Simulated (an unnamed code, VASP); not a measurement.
# One calculation of Cd, two programs

```
Cd
1.0
     2.91806    0.00000    0.00000
    -1.45903    2.52712    0.00000
     0.00000    0.00000    5.50297
Cd
2
Cartesian
  0.0000 1.6847 1.3757
  1.4590 0.8424 4.1272
```

Change from the starting cell: volume scaled by 0.94.

Alike in both runs: task single point; functional PBEsol; k mesh 14 × 14 × 7; occupations fermi-dirac, width 0.05 eV; no spin polarisation.

|  | VASP | unnamed code |
| --- | --- | --- |
| version | VASP 6.6.1 | unnamed code |
| potentials or method | VASP PAW PBE potentials, release 64 (Cd), cutoff 520 eV | all-electron LAPW, scalar-relativistic |

```tsv
	VASP	unnamed code	unnamed code less VASP
pressure (GPa)	3.0	2.5	-0.47
traceless stress, the component that is largest in VASP (GPa)	-1.57	-1.37	+0.196
```

VASP's potentials were made for PBE, not for PBEsol. The unnamed code ran all-electron here, and VASP with PAW potentials.

How long it took:

- unnamed code: 13 s of wall time on 1 thread of an Intel Xeon 6975P-C (Granite Rapids), started by `dft run input.yaml --threads 1 --pin off --max-ram 3072MiB --backend cpu --events-out ev --progress --plain --runs-dir out`.

Each time is that of a single run on a host shared with other jobs, which can slow it. A run may also have computed things that aren't shown. The unnamed code was a development build.
